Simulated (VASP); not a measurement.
# Be (P1) in VASP: relaxation of cell and atoms with PBEsol

Aim: the relaxation of cell and atoms of Be with PBEsol.

All numbers are computed with VASP 6.6.1; they aren't measurements. Logs are shortened: lines on timing, memory, paths and dates and some standing lists are left out, and cuts for length are marked.

## 1. The cell of the first run

The typed cell holds 8 atoms: a = 4.424 Å, b = 4.524 Å, c = 4.593 Å, α = 59.54°, β = 59.38°, γ = 60.68°.

## 2. Relaxation of cell and atoms, PBEsol

INCAR reads:

```
ALGO = Fast
EDIFF = 1E-6
EDIFFG = -0.015
ENCUT = 600
GGA = PS
IBRION = 2
ISIF = 3
ISMEAR = 0
LASPH = True
LCHARG = False
LREAL = False
LWAVE = False
NELM = 100
NSW = 100
PREC = Accurate
SIGMA = 0.1
```

KPOINTS reads:

```
k-points
0
Gamma
  6 6 6
```

POSCAR reads:

```
Be
1.0
    0.0449977371      3.1714369866      3.0846733116
    3.2557691651     -0.0109308083      3.1406018570
    3.2618388023      3.2334351692     -0.0170004455
Be
8
Direct
    0.0259570271     -0.0454256432      0.0304134812
   -0.0097574567     -0.0169054482      0.5148621114
   -0.0271010202      0.4487113605      0.0254695576
    0.0521367592      0.4850972991      0.4245276606
    0.4673043956      0.0346614249     -0.0583352732
    0.5276131295      0.0056686071      0.5239466444
    0.5239317105      0.5565852757     -0.0316706038
    0.4399154551      0.5316071241      0.5707864218
```

Potentials or basis: VASP PAW PBE potentials, release 64 (Be).

The run is started by

```sh
> cat potpaw_PBE.64/Be/POTCAR > POTCAR
> mpirun -np 1 vasp_std > vasp.out
```

OUTCAR:

```text
EDIFF = 1E-6
   EDIFFG = -0.015
   ENCUT = 600
   GGA = PS
   IBRION = 2
   ISIF = 3
   ISMEAR = 0
   LASPH = True
   LREAL = False
   NELM = 100
   NSW = 100
   PREC = Accurate

 ion  position               nearest neighbor table
   1  0.026  0.955  0.030-   5 1.96   4 1.97   7 2.04   3 2.12   2 2.21   6 2.23   6 2.26   2 2.39

   2  0.990  0.983  0.515-   6 1.98   8 2.05   5 2.14   3 2.17   1 2.21   4 2.22   4 2.36   3 2.37
                             5 2.37   1 2.39
   3  0.973  0.449  0.025-   7 1.92   5 2.07   8 2.08   1 2.12   4 2.13   2 2.17   2 2.37
   4  0.052  0.485  0.425-   1 1.97   7 2.09   3 2.13   6 2.20   2 2.22   8 2.26   2 2.36   8 2.36

   5  0.467  0.035  0.942-   6 1.86   1 1.96   7 2.00   8 2.01   3 2.07   2 2.14   2 2.37
   6  0.528  0.006  0.524-   5 1.86   2 1.98   7 2.02   4 2.20   1 2.23   8 2.25   1 2.26   8 2.32

   7  0.524  0.557  0.968-   3 1.92   5 2.00   6 2.02   1 2.04   4 2.09   8 2.10
   8  0.440  0.532  0.571-   5 2.01   2 2.05   3 2.08   7 2.10   6 2.25   4 2.26   6 2.32   4 2.36

  LATTYP: Found a triclinic cell.
 ALAT       =     7.9195477063
 B/A-ratio  =     0.5716607989
 C/A-ratio  =     0.8173356585
 COS(alpha) =     0.0027998153
 COS(beta)  =     0.4166603396
 COS(gamma) =     0.8662970465

  Lattice vectors:

 A1 = (  -3.2679084395,  -6.4778011467,   3.1746027480)
 A2 = (  -0.0060696372,  -3.2443659775,   3.1576023025)
 A3 = (  -6.4726102303,  -0.0510673743,  -0.0389280999)

Analysis of symmetry for initial positions (statically):
=====================================================================
 Subroutine PRICEL returns:
 Original cell was already a primitive cell.

 Routine SETGRP: Setting up the symmetry group for a
 triclinic supercell.

 Subroutine GETGRP returns: Found  1 space group operations
 (whereof  1 operations were pure point group operations)
 out of a pool of  2 trial point group operations.

The static configuration has the point symmetry C_1 .

Analysis of symmetry for dynamics (positions and initial velocities):
=====================================================================
 Subroutine PRICEL returns:
 Original cell was already a primitive cell.

 Routine SETGRP: Setting up the symmetry group for a
 triclinic supercell.

 Subroutine GETGRP returns: Found  1 space group operations
 (whereof  1 operations were pure point group operations)
 out of a pool of  2 trial point group operations.

The dynamic configuration has the point symmetry C_1 .

 Subroutine INISYM returns: Found  1 space group operations
 (whereof  1 operations are pure point group operations),
 and found     1 'primitive' translations

----------------------------------------------------------------------------------------

                                     Primitive cell

  volume of cell :      64.7906

  direct lattice vectors                    reciprocal lattice vectors
     0.044997737  3.171436987  3.084673312    -0.156731903  0.158965869  0.163032612
     3.255769165 -0.010930808  3.140601857     0.154775759 -0.155307705  0.157418304
     3.261838802  3.233435169 -0.017000445     0.154249939  0.152825741 -0.159374448

  length of vectors
     4.424392252  4.523663600  4.592927648     0.276432034  0.269919509  0.269349152

  position of ions in fractional coordinates (direct lattice)
     0.025957027  0.954574357  0.030413481
     0.990242543  0.983094552  0.514862111
     0.972898980  0.448711360  0.025469558
     0.052136759  0.485097299  0.424527661
     0.467304396  0.034661425  0.941664727
     0.527613129  0.005668607  0.523946644
     0.523931711  0.556585276  0.968329396
     0.439915455  0.531607124  0.570786422

  ion indices of the primitive-cell ions
   primitive index   ion index
                 1           1
                 2           2
                 3           3
                 4           4
                 5           5
                 6           6
                 7           7
                 8           8

----------------------------------------------------------------------------------------

 KPOINTS: k-points

[... 25 lines left out ...]
  0.166667  0.000000 -0.000000      2.000000
  0.333333 -0.000000  0.000000      2.000000
  0.500000  0.000000 -0.000000      1.000000
  0.000000  0.166667  0.000000      2.000000
  0.166667  0.166667  0.000000      2.000000
[... 16 lines left out ...]
  0.333333 -0.000000  0.166667      2.000000
  0.500000  0.000000  0.166667      2.000000
 [... further k-points ...]
   k-points           NKPTS =    112   k-points in BZ     NKDIM =    112   number of bands    NBANDS=     13
   number of dos      NEDOS =    301   number of ions     NIONS =      8
   total plane-waves  NPLWV =  51840
   dimension x,y,z NGX =    36 NGY =   36 NGZ =   40
   dimension x,y,z NGXF=    72 NGYF=   72 NGZF=   80
   ions per type =               8
   NGX,Y,Z   is equivalent  to a cutoff of  13.53, 13.23, 14.48 a.u.
   NGXF,Y,Z  is equivalent  to a cutoff of  27.05, 26.46, 28.96 a.u.
 SYSTEM =  unknown system
   PREC   = accura    normal or accurate (medium, high low for compatibility)
   ISTART =      0    job   : 0-new  1-cont  2-samecut
   ICHARG =      2    charge: 1-file 2-atom 10-const
   ISPIN  =      1    spin polarized calculation?
   LNONCOLLINEAR =      F non collinear calculations
   LSORBIT =      F    spin-orbit coupling
   LASPH  =      T    aspherical Exc in radial PAW
   ENCUT  =  600.0 eV  44.10 Ry    6.64 a.u.   8.84  9.03  9.17*2*pi/ulx,y,z
   NELM   =    100;   NELMIN=  2; NELMDL= -5     # of ELM steps
   EDIFF  = 0.1E-05   stopping-criterion for ELM
   LREAL  =      F    real-space projection
   EDIFFG = -.1E-01   stopping-criterion for IOM
   NSW    =    100    number of steps for IOM
   IBRION =      2    ionic relax: 0-MD 1-quasi-New 2-CG
   NFREE  =      1    steps in history (QN), initial steepest desc. (CG)
   ISIF   =      3    stress and relaxation
   ISYM   =      2    0-nonsym 1-usesym 2-fastsym
   POTIM  = 0.5000    time-step for ionic-motion
   TEBEG  =    0.0;   TEEND  =   0.0 temperature during run
   PSTRESS=    0.0 pullay stress
   NELECT =      16.0000    total number of electrons
   NUPDOWN=      -1.0000    fix difference up-down
   EMIN   =  10.00;   EMAX   =-10.00  energy-range for DOS
   EFERMI =   0.00;   METHOD = LEGACY
   ISMEAR =     0;   SIGMA  =   0.10  broadening in eV -4-tet -1-fermi 0-gaus
   EFERMI_NEDOS =   21; number of points for ismear=-14 and -15
   IALGO  =     68    algorithm
   IMIX   =      4    mixing-type and parameters
     AMIX     =   0.40;   BMIX     =  1.00
     AMIX_MAG =   1.60;   BMIX_MAG =  1.00
  volume/ion in A,a.u.               =       8.10        54.65
  Fermi-wavevector in a.u.,A,eV,Ry     =   1.027096  1.940930 14.353135  1.054926
  Thomas-Fermi vector in A             =   2.161023
   LORBIT       =      0    0 simple, 1 ext, 2 COOP (PROOUT), +10 PAW based schemes
   GGA     = PS    functional components
   LHFCALC =     F    Hartree Fock is set to
   AEXX    =    0.0000 exact exchange contribution
   IVDW    =     0    specifies the selected vdW correction
   LEPSILON=     F    determine dielectric tensor
   LRPA    =     F    only Hartree local field effects (RPA)
 conjugate gradient relaxation of ions
 non-spin polarized calculation
 RMM-DIIS sequential band-by-band and
 Gauss-broadening in eV      SIGMA  =   0.10
  energy-cutoff  :      600.00
  volume of cell :       64.79
 maximum number of plane-waves:      2186
   NGX = 17   NGY = 19   NGZ = 19

--------------------------------------- Ionic step        1  -------------------------------------------

 number of electron      16.0000000 magnetization

 Free energy of the ion-electron system (eV)
  ---------------------------------------------------
  ext. energy  EPLUGINS =         0.00000000
  ---------------------------------------------------
  free energy    TOTEN  =       -28.87386069 eV

  energy without entropy =      -28.86855065  energy(sigma->0) =      -28.87120567

------------------------ aborting loop because EDIFF is reached ----------------------------------------

  FORCE on cell =-STRESS in cart. coord.  units (eV):
  Direction    XX          YY          ZZ          XY          YZ          ZX
  --------------------------------------------------------------------------------------
  -------------------------------------------------------------------------------------
  Total        0.0073040      5.9931253      2.8856564     -0.4911395      1.6980040     -0.9774924
  in kB        0.1806180    148.2013831     71.3581397    -12.1451755     41.9892002    -24.1719842
  external PRESSURE =      73.2467136 kB  Pullay stress =       0.0000000 kB
[... 107 lines left out ...]
  FREE ENERGIE OF THE ION-ELECTRON SYSTEM (eV)
  ---------------------------------------------------
  free  energy   TOTEN  =       -30.7278700690 eV

  energy  without entropy=      -30.7203985800  energy(sigma->0) =      -30.72413432

[... ionic steps 4 to 9 ...]

--------------------------------------- Ionic step       10  -------------------------------------------

 number of electron      16.0000000 magnetization

------------------------ aborting loop because EDIFF is reached ----------------------------------------
[... 79 lines left out ...]
--------------------------------------- Ionic step       12  -------------------------------------------

 number of electron      16.0000000 magnetization

 Free energy of the ion-electron system (eV)
  ---------------------------------------------------
  ext. energy  EPLUGINS =         0.00000000
  ---------------------------------------------------
  free energy    TOTEN  =       -31.40154111 eV

  energy without entropy =      -31.39845212  energy(sigma->0) =      -31.39999661

 E-fermi :   7.7424     XC(G=0): -10.6427

 val. band max:        7.6378351121   @ k =   0.0000   0.0000   0.0000
 cond. band min:       7.8359860605   @ k =  -0.0000  -0.1667   0.1667
 fundamental gap:      0.1981509484
 Fermi energy:         7.7423572081

 k-point     1 :       0.0000    0.0000    0.0000
  band No.  band energies     occupation
      1      -4.3058      2.00000
      2       2.2582      2.00000
      3       2.2585      2.00000
      4       2.2587      2.00000
      5       2.2591      2.00000
      6       4.8949      2.00000
      7       4.8958      2.00000
      8       4.8974      2.00000
      9       7.6361      1.86710
     10       7.6366      1.86531
     11       7.6370      1.86385
     12       7.6378      1.86064
     13      11.4570      0.00000
[... 354 lines left out ...]
  band No.  band energies     occupation
      1      -2.4640      2.00000
      2      -1.5514      2.00000
      3       1.2374      2.00000
      4       2.1027      2.00000
      5       2.1032      2.00000
      6       4.6690      2.00000
      7       4.7210      2.00000
      8       4.7219      2.00000
      9       8.0534      0.00001
     10       9.5657      0.00000
     11       9.5668      0.00000
     12      11.0565      0.00000
     13      11.0575      0.00000

 [... further k-points ...]
[... 5 lines left out ...]
  --------------------------------------------------------------------------------------
  -------------------------------------------------------------------------------------
  Total        0.0121678      0.0010400      0.0063434      0.0014700     -0.0024777     -0.0009055
  in kB        0.3111473      0.0265937      0.1622104      0.0375888     -0.0633590     -0.0231541
  external PRESSURE =       0.1666505 kB  Pullay stress =       0.0000000 kB
[... 23 lines left out ...]
  FREE ENERGIE OF THE ION-ELECTRON SYSTEM (eV)
  ---------------------------------------------------
  free  energy   TOTEN  =       -31.4015411074 eV

  energy  without entropy=      -31.3984521215  energy(sigma->0) =      -31.39999661

 reached required accuracy - stopping structural energy minimisation
```

It took 19 min on 1 thread of Intel Xeon 8259CL, shared host; peak memory 0.28 GiB.

Results:

```yaml
Free_energy: -31.4015 eV
Relaxed_volume: 7.83 Å³/atom
Relaxed_cell: a = 4.458 Å, b = 4.458 Å, c = 4.458 Å, α = 60.00°, β = 60.00°, γ = 60.00°
Space_group_after_relaxing_to_0.1_Å: Fm-3m (No. 225)
Energy_gained_by_relaxing: 316.0 meV/atom
Ionic_steps: 12
Pressure_after_relaxing: 0.0 GPa
Largest_force_after_relaxing: 0.006 eV/Å
Band_gap_on_the_k_mesh: zero (bands 8 and 9 overlap by 0.90 eV)
```

Forces in eV/Å, atoms in the order of the input:
```
Be  -0.002  0.002  0.001
Be   0.001 -0.003  0.002
Be   0.001 -0.005  0.003
Be   0.003  0.003  0.000
Be   0.000 -0.001 -0.001
Be   0.000  0.005 -0.001
Be   0.000  0.001 -0.004
Be  -0.003 -0.003  0.000
```

The path:
```tsv
step	energy change (eV)	largest force (eV/Å)	pressure (GPa)	volume (Å³)
1	0.0000	3.7156	7.32	64.79
2	-1.6582	1.5198	-6.47	68.29
3	-1.8540	1.0261	-10.36	70.19
4	-2.3201	0.6167	-3.46	64.82
5	-2.3806	0.8130	0.82	62.49
6	-2.4914	0.3517	0.86	62.29
7	-2.5121	0.2748	1.09	62.14
8	-2.5255	0.1027	-0.21	62.77
9	-2.5263	0.0534	-0.61	62.98
10	-2.5276	0.0210	0.02	62.65
11	-2.5276	0.0211	0.05	62.64
12	-2.5277	0.0059	0.02	62.66
```

Final structure:
```xyz
8
Lattice="-0.0008 3.1514 3.1538 3.1523 -0.0004 3.1524 3.1513 3.1534 0.0014" Properties=species:S:1:pos:R:3 pbc="T T T"
Be    3.1506    6.3044    3.1551
Be    4.7278    1.5766    3.1526
Be    1.5759    0.0004    1.5758
Be    3.1507    4.7274    4.7308
Be    3.1519    1.5755    4.7294
Be    1.5753    3.1517    1.5778
Be    4.7272    4.7286    3.1551
Be    3.1516    3.1525    3.1538
```

Caveat: the PAW data sets were made with another functional, which shifts forces and pressure a little.
